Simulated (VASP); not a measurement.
# H in VASP: further runs, part 2 of 2

VASP 6.6.1. The steps go on from the part before.

## 6. Single point, PBEsol

This run uses another cell than the first one, of 11.78 Å³/atom.

INCAR reads:

```
SYSTEM = H
PREC = Accurate
ENCUT = 500
EDIFF = 1E-6
ISMEAR = -1
SIGMA = 0.05
LREAL = .FALSE.
LASPH = .TRUE.
NELM = 120
ALGO = Normal
ISIF = 2
LWAVE = .FALSE.
LCHARG = .TRUE.
GGA = PS
LELF = .TRUE.
LVHAR = .TRUE.
NBANDS = 8
GGA_COMPAT = .FALSE.
```

KPOINTS reads:

```
regular mesh
0
G
  7 7 7
  0 0 0
```

POSCAR reads:

```
H
1.0
   -1.6915344700      1.6915344700      2.0584739900
    1.6915344700     -1.6915344700      2.0584739900
    1.6915344700      1.6915344700     -2.0584739900
H
2
Direct
    0.0801990000      0.0898040000     -0.0017680000
    0.9071670000      0.9047680000     -0.0093650000
```

Potentials or basis: VASP PAW PBE potentials, release 64 (H).

Command:

```console
$ cat potpaw_PBE.64/H/POTCAR > POTCAR
$ mpirun -np 1 vasp_std > vasp.out
```

OUTCAR:

```text
SYSTEM = H
   PREC = Accurate
   ENCUT = 500
   EDIFF = 1E-6
   ISMEAR = -1
   LREAL = .FALSE.
   LASPH = .TRUE.
   NELM = 120
   ISIF = 2
   GGA = PS

 ion  position               nearest neighbor table
   1  0.080  0.090  0.998-   2 0.72
   2  0.907  0.905  0.991-   1 0.72

  LATTYP: Found a body centered tetragonal cell.
 ALAT       =     3.3830689400
 C/A-ratio  =     1.2169270130

  Lattice vectors:

 A1 = (  -1.6915344700,   1.6915344700,   2.0584739900)
 A2 = (   1.6915344700,  -1.6915344700,   2.0584739900)
 A3 = (   1.6915344700,   1.6915344700,  -2.0584739900)

Analysis of symmetry for initial positions (statically):
=====================================================================
 Subroutine PRICEL returns:
 Original cell was already a primitive cell.

 Routine SETGRP: Setting up the symmetry group for a
 body centered tetragonal supercell.

 Subroutine GETGRP returns: Found  2 space group operations
 (whereof  1 operations were pure point group operations)
 out of a pool of 16 trial point group operations.

The static configuration has the point symmetry C_1 .
 The point group associated with its full space group is S_2 .

Analysis of symmetry for dynamics (positions and initial velocities):
[... 158 lines left out ...]

 E-fermi :  -7.1799     XC(G=0):  -5.3541

 val. band max:       -8.1943452797   @ k =  -0.4286   0.4286   0.4286
 cond. band min:       0.9680269524   @ k =   0.0000   0.4286  -0.0000
 fundamental gap:      9.1623722320
 Fermi energy:        -7.1799440250

 k-point     1 :       0.0000    0.0000    0.0000
  band No.  band energies     occupation
      1     -10.4932      2.00000
      2       5.3653      0.00000
      3       9.3009      0.00000
      4      15.3553      0.00000
      5      15.3583      0.00000
      6      17.4930      0.00000
      7      17.4951      0.00000
      8      18.9402      0.00000
[... 243 lines left out ...]
 k-point    24 :      -0.2857   -0.1429    0.4286
  band No.  band energies     occupation
      1      -9.2274      2.00000
      2       1.8282      0.00000
      3       7.8156      0.00000
      4      10.5063      0.00000
      5      13.1224      0.00000
      6      16.2021      0.00000
      7      18.4418      0.00000
      8      19.9922      0.00000

 [... further k-points ...]
[... 5 lines left out ...]
  --------------------------------------------------------------------------------------
  -------------------------------------------------------------------------------------
  Total       -0.0147792     -0.0165532      0.9803433     -0.0005047     -0.0099442      0.0441583
  in kB       -1.0050678     -1.1257078     66.6686570     -0.0343215     -0.6762600      3.0030041
  external PRESSURE =      21.5126271 kB  Pullay stress =       0.0000000 kB

 VOLUME and BASIS-vectors are now :
 -----------------------------------------------------------------------------
  energy-cutoff  :      500.00
  volume of cell :       23.56
      direct lattice vectors                 reciprocal lattice vectors
    -1.691534470  1.691534470  2.058473990     0.000000000  0.295589602  0.242898381
     1.691534470 -1.691534470  2.058473990     0.295589602  0.000000000  0.242898381
     1.691534470  1.691534470 -2.058473990     0.295589602  0.295589602  0.000000000

 POSITION                                       TOTAL-FORCE (eV/Angst)
 -----------------------------------------------------------------------------------
      1.70479      1.67230     -1.70489         0.061877     -0.013910      1.386670
      1.67164      1.67975      1.69062        -0.061877      0.013910     -1.386670
 -----------------------------------------------------------------------------------
    total drift:                               -0.000001      0.000002      0.000000

  FREE ENERGIE OF THE ION-ELECTRON SYSTEM (eV)
  ---------------------------------------------------
  free  energy   TOTEN  =        -6.5004614504 eV

  energy  without entropy=       -6.5004614504  energy(sigma->0) =       -6.50046145
```

OSZICAR:

```text
N       E                     dE             d eps       ncg     rms          rms(c)
DAV:   1    -0.678123065019E+01   -0.67812E+01   -0.44017E+02  2776   0.153E+02
DAV:   2    -0.706502316251E+01   -0.28379E+00   -0.28379E+00  3696   0.942E+00
DAV:   3    -0.706536276626E+01   -0.33960E-03   -0.33960E-03  3024   0.316E-01
DAV:   4    -0.706536315471E+01   -0.38845E-06   -0.38846E-06  4216   0.111E-02
DAV:   5    -0.706536315496E+01   -0.25152E-09   -0.25197E-09  3120   0.160E-04    0.448E+00
DAV:   6    -0.666861068357E+01    0.39675E+00   -0.22350E-01  2832   0.144E+00    0.242E+00
DAV:   7    -0.649579740988E+01    0.17281E+00   -0.41199E-01  2960   0.209E+00    0.264E-01
DAV:   8    -0.650076265405E+01   -0.49652E-02   -0.67500E-03  2928   0.275E-01    0.118E-01
DAV:   9    -0.650044686977E+01    0.31578E-03   -0.93395E-04  3768   0.115E-01    0.144E-02
DAV:  10    -0.650045813332E+01   -0.11264E-04   -0.11920E-05  3312   0.194E-02    0.271E-03
DAV:  11    -0.650046138893E+01   -0.32556E-05   -0.35228E-06  3336   0.875E-03    0.290E-04
DAV:  12    -0.650046145043E+01   -0.61500E-07   -0.46419E-08  3616   0.123E-03
   1 F= -.65004615E+01 E0= -.65004615E+01  d E =-.507623E-10
```

stdout:

```text
POSCAR found type information on POSCAR H
 POSCAR found :  1 types and       2 ions
 scaLAPACK will be used
 -----------------------------------------------------------------------------
|                                                                             |
|                                                                             |
|     You enforced a specific xc type in the INCAR file but a different       |
|     I HOPE YOU KNOW WHAT YOU ARE DOING!                                     |
|                                                                             |
 -----------------------------------------------------------------------------

 LDA part: xc-table for (Slater+PW92), standard interpolation
 POSCAR, INCAR and KPOINTS ok, starting setup
 FFT: planning ... GRIDC
 FFT: planning ... GRID_SOFT
 FFT: planning ... GRID
 WAVECAR not read
 entering main loop
```

Run time: 29 s. Hardware: 1 thread of Intel Xeon Platinum 8259CL at 2.50GHz (Skylake/Cascade Lake), shared host; peak memory 0.14 GiB.

What came out:

* Free energy: -6.5005 eV
* Pressure: 2.2 GPa
* Largest force: 1.388 eV/Å
* Band gap on the k mesh: 9.16 eV (least direct gap 9.92 eV)

Forces on the atoms (eV/Å):
```
H    0.062 -0.014  1.387
H   -0.062  0.014 -1.387
```

Caveat: the stress differs along the axes, from -0 to 7 GPa; this functional lacks dispersion, which holds the molecules together, so the pressure and a relaxed volume are unreliable; the PAW data sets were made with another functional, which shifts forces and pressure a little. A k mesh can miss the band edges.

## 7. Single point, PBE

This run uses another cell than the first one, of 11.78 Å³/atom.

INCAR reads:

```
PREC = Accurate ; ENCUT = 500
EDIFF = 1E-6 ; ISMEAR = 0
SIGMA = 0.1 ; LREAL = False
LASPH = True ; NELM = 120
ALGO = Normal ; ISIF = 2
LWAVE = False ; LCHARG = False
GGA = PE ; NBANDS = 8
GGA_COMPAT = False
```

KPOINTS reads:

```
Automatic mesh
0
Gamma
  11 11 11
```

POSCAR reads:

```
H
1.0
   -1.6915344700      1.6915344700      2.0584739900
    1.6915344700     -1.6915344700      2.0584739900
    1.6915344700      1.6915344700     -2.0584739900
H
2
Direct
    0.0901377100      0.0901377100      0.0000000000
    0.9098622900      0.9098622900      0.0000000000
```

Command:

```console
$ cat potpaw_PBE.64/H/POTCAR > POTCAR
$ mpirun -np 1 vasp_std > vasp.out
```

Run time: 13 s. Hardware: 1 thread of AMD EPYC 7R13 (Zen 3), shared host; peak memory 0.11 GiB.

Results (log left out):

```yaml
Free_energy: -6.7802 eV
Pressure: 0.6 GPa
Largest_force: 0.266 eV/Å
Band_gap_on_the_k_mesh: 9.05 eV (least direct gap 9.84 eV)
```

Forces in eV/Å, atoms in the order of the input:
```
H    0.000  0.000  0.266
H    0.000  0.000 -0.266
```

Stress tensor (GPa, compression positive):
```
0.13 0.00 0.00
0.00 0.13 0.00
0.00 0.00 1.44
```

Levels at points of the mesh, in eV from the valence-band top:
| k point | band 1 | band 2 | band 3 | band 4 |
| --- | --- | --- | --- | --- |
| (0.00, 0.00, 0.00) | -2.34 | 13.63 | 17.11 | 23.56 |

Caveat: this functional lacks dispersion, which holds the molecules together, so the pressure and a relaxed volume are unreliable. A k mesh can miss the band edges.

## 8. Summary

| task | level | cell | k mesh | cutoff (eV) | smearing | gap on the mesh (eV) | pressure (GPa) | largest force (eV/Å) |
| --- | --- | --- | --- | --- | --- | --- | --- | --- |
| single point | PBE | a = 3.197 Å, angles 115.2, 115.2, 98.6°, 2 atoms, atomic positions A | 11 × 11 × 11 | 520 | fermi-dirac 0.05 eV | 9.01 | 0.0 | 0.07 |
| single point | PBEsol | a = 3.327, b = 3.341 Å, angles 116.3, 116.1, 96.7°, 2 atoms, atomic positions B | 10 × 10 × 11 | 520 | gaussian 0.1 eV | 8.81 | -0.1 | 0.01 |
| relaxation of cell and atoms | PBEsol | relaxed from a = 3.156 Å, angles 115.2, 115.2, 98.6°, 2 atoms, atomic positions C | 10 × 10 × 11 | 600 | gaussian 0.1 eV | 8.73 | 0.0 | - |
| single point | PBEsol | a = 3.156 Å, angles 115.2, 115.2, 98.6°, 2 atoms, atomic positions D | 7 × 7 × 7 | 500 | fermi-dirac 0.05 eV | 9.16 | 2.2 | 1.39 |
| single point | PBE | a = 3.156 Å, angles 115.2, 115.2, 98.6°, 2 atoms, atomic positions A | 11 × 11 × 11 | 500 | gaussian 0.1 eV | 9.05 | 0.6 | 0.27 |

Alike in all rows: potentials or basis VASP PAW PBE potentials, release 64 (H); no spin polarisation.

Caveats: this functional lacks dispersion, which holds the molecules together, so the pressure and a relaxed volume are unreliable; the PAW data sets were made with another functional, which shifts forces and pressure a little (at least some runs); the stress differs along the axes, from -0 to 7 GPa (at least some runs).

Total energies depend on the potentials used, so only differences within one code and one set of settings carry meaning.
